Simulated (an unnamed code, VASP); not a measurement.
## Al2GaN3 in VASP and in the unnamed code

File INCAR:

```
SYSTEM = Al2GaN3
PREC = Accurate ; ENCUT = 520
EDIFF = 1E-6 ; ISMEAR = 0
SIGMA = 0.01 ; LREAL = .False.
LASPH = .True. ; NELM = 60
ALGO = Normal ; ISIF = 2
LWAVE = .False. ; LCHARG = .True.
GGA = PE ; LELF = .True.
LVHAR = .True. ; NBANDS = 26
```

File KPOINTS:

```
regular mesh
0
Gamma
  10 10 10
  0 0 0
```

Contents of POSCAR:

```
Al2GaN3
1.0
   -1.4486200836      1.4486200836      6.1562354999
    1.4486200836     -1.4486200836      6.1562354999
    1.4486200836      1.4486200836     -6.1562354999
Al N Ga
2 3 1
Direct
    0.8322776003      0.8322776003      0.0000000000
    0.1677223997      0.1677223997      0.0000000000
    0.6696046422      0.6696046422      0.0000000000
    0.0000000000      0.0000000000      0.0000000000
    0.3303953578      0.3303953578      0.0000000000
    0.5000000000      0.5000000000      0.0000000000
```

Input for the unnamed code:

```yaml
crystal:
  lattice:
    - [-1.4486200836, 1.4486200836, 6.1562354999]
    - [1.4486200836, -1.4486200836, 6.1562354999]
    - [1.4486200836, 1.4486200836, -6.1562354999]
  atoms:
    - { symbol: Al, position: [0.8322776003, 0.8322776003, 0.0] }
    - { symbol: "N", position: [0.6696046422, 0.6696046422, 0.0] }
    - { symbol: Al, position: [0.1677223997, 0.1677223997, 0.0] }
    - { symbol: "N", position: [0.0, 0.0, 0.0] }
    - { symbol: Ga, position: [0.5, 0.5, 0.0] }
    - { symbol: "N", position: [0.3303953578, 0.3303953578, 0.0] }
kpoints:
  mp_grid: { grid: [10, 10, 10] }
hamiltonian:
  xc: pbe
scf:
  occupations: { method: fixed }
  n_extra_bands: 5
output:
  forces: true
  stress: true
  eigenvalues: true
```

Alike in both runs: task single point; functional PBE; k mesh 10 × 10 × 10; no spin polarisation.

```csv
,VASP,unnamed code
version,VASP 6.6.1,unnamed code
potentials or method,"VASP PAW PBE potentials, release 64 (Al, N, Ga_d)","plane waves, PAW"
plane-wave cutoff (eV),520,420
occupations,"gaussian, width 0.01 eV",fixed
valence electrons in the cell,34,34
```

VASP gave:

```
gap on the k mesh at the Fermi level (eV) : 2.72
pressure (GPa)                            : 7.9
rms of the force components (eV/Å)        : 0.008
```

Task: Estimate the unnamed code's values.

Result: gap on the k mesh at the Fermi level (eV): 2.74; pressure (GPa): 7.8; rms of the force components (eV/Å): 0.008.

How long it took:

|  | VASP | unnamed code |
| --- | --- | --- |
| wall time | not given | 3.3 s |
| run on | 1 core | 2 threads |
| processor | Intel Xeon 6975P-C (Granite Rapids) | Arm Neoverse V2 |
| launch command | `mpirun -np 1 vasp_std > vasp.out` | `dft run input.yaml --threads 2 --pin off --max-ram 3686MiB --backend cpu --events-out ev --progress --plain --runs-dir out` |

Each run was timed once on a host shared with other jobs, which can slow it. A time includes anything else that the run computed. The unnamed code was a development build.
